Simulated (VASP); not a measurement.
A run of VASP 6.6.1 is set up as follows.

Contents of INCAR:

```
  PREC = Accurate
  ENCUT = 520
  EDIFF = 1E-6
  ISMEAR = -1
  SIGMA = 0.01
  LREAL = False
  LASPH = True
  NELM = 120
  ALGO = Normal
  ISIF = 2
  LWAVE = False
  LCHARG = True
  GGA = PE
  LELF = True
  LVHAR = True
  NBANDS = 118
  NELECT = 200.0
  GGA_COMPAT = False
```

KPOINTS

```
Automatic mesh
0
Gamma
  1 1 1
  0.25 0.25 0.25
```

Contents of POSCAR:

```
Ti8O16F
1.0
    4.6435389800      4.6435389800      0.0000000000
   -4.6435389800      4.6435389800      0.0000000000
    0.0000000000      0.0000000000      5.9273749100
Ti O F
8 16 1
Direct
    0.0064739416      0.5042858497     -0.0046713765
    0.5195581453      0.0028322148     -0.0022304984
    0.0082964739     -0.0266408876      0.2302985758
    0.4889476560      0.4943803659      0.2482997992
   -0.0013056852      0.4756942947      0.4932627081
    0.4881222080      0.0033281728      0.4967435070
   -0.0032734731      0.0051690101      0.7394872210
    0.5052512771      0.5102078415      0.7469778894
    0.2159685758      0.4304567074      0.2851358360
    0.6915570245      0.0061946287      0.2525539590
    0.0007592270      0.1996176847      0.0021869715
    0.5201939750      0.7027428894      0.0008044033
   -0.0790510216      0.8241609506     -0.0379177972
    0.5140988393      0.3156954225     -0.0017490036
    0.3091939157      0.0420694218      0.2530855603
    0.8222304187      0.5114739017      0.2512149177
    0.2079855481      0.5067891128      0.7600563603
    0.6806956965      0.0278212373      0.7399041003
   -0.0181733157      0.1935880164      0.4939751651
    0.5022496872      0.7053617971      0.4998443738
   -0.0063719719      0.8099429156      0.5022312651
    0.5246497360      0.3202821181      0.5071217943
    0.2981392007      0.0032899476      0.7510245374
    0.8191570086      0.4974291182      0.7555147208
    0.1797408191      0.7333237676      0.1517133661
```

Potentials or basis: VASP PAW PBE potentials, release 64 (Ti_sv, O, F).

The run is started by

```bash
$ cat potpaw_PBE.64/Ti_sv/POTCAR potpaw_PBE.64/O/POTCAR potpaw_PBE.64/F/POTCAR > POTCAR
$ mpirun -np 1 vasp_std > vasp.out
```

Q: What does it give for the largest force?

A: 0.401 eV/Å.

Forces in eV/Å, atoms in the order of the input:
```
Ti   0.072  0.061  0.244
Ti  -0.058 -0.059  0.023
Ti  -0.041  0.058  0.031
Ti   0.011  0.155  0.147
Ti  -0.073  0.309  0.244
Ti  -0.062  0.183  0.089
Ti  -0.037  0.039 -0.030
Ti   0.075  0.092  0.250
O   -0.058 -0.184 -0.082
O    0.056  0.087  0.075
O    0.001  0.031 -0.077
O   -0.006  0.040 -0.185
O   -0.001 -0.172 -0.003
O    0.003 -0.020 -0.040
O    0.032 -0.131  0.035
O   -0.060 -0.133 -0.109
O   -0.016 -0.085 -0.172
O    0.063  0.014 -0.032
O    0.033 -0.173 -0.141
O   -0.077 -0.024 -0.108
O    0.113 -0.055 -0.018
O    0.084 -0.108 -0.059
O   -0.022 -0.011  0.128
O   -0.039 -0.109 -0.077
F    0.009  0.195 -0.133
```

Caveat: the cell carries a net charge on a neutralising background, which shifts energy and pressure.

Run time: the PBE single point behind this (25 atoms in its input) took 3.7 min of wall time on one MPI rank of Intel Xeon (Emerald Rapids). The host was shared with other jobs.
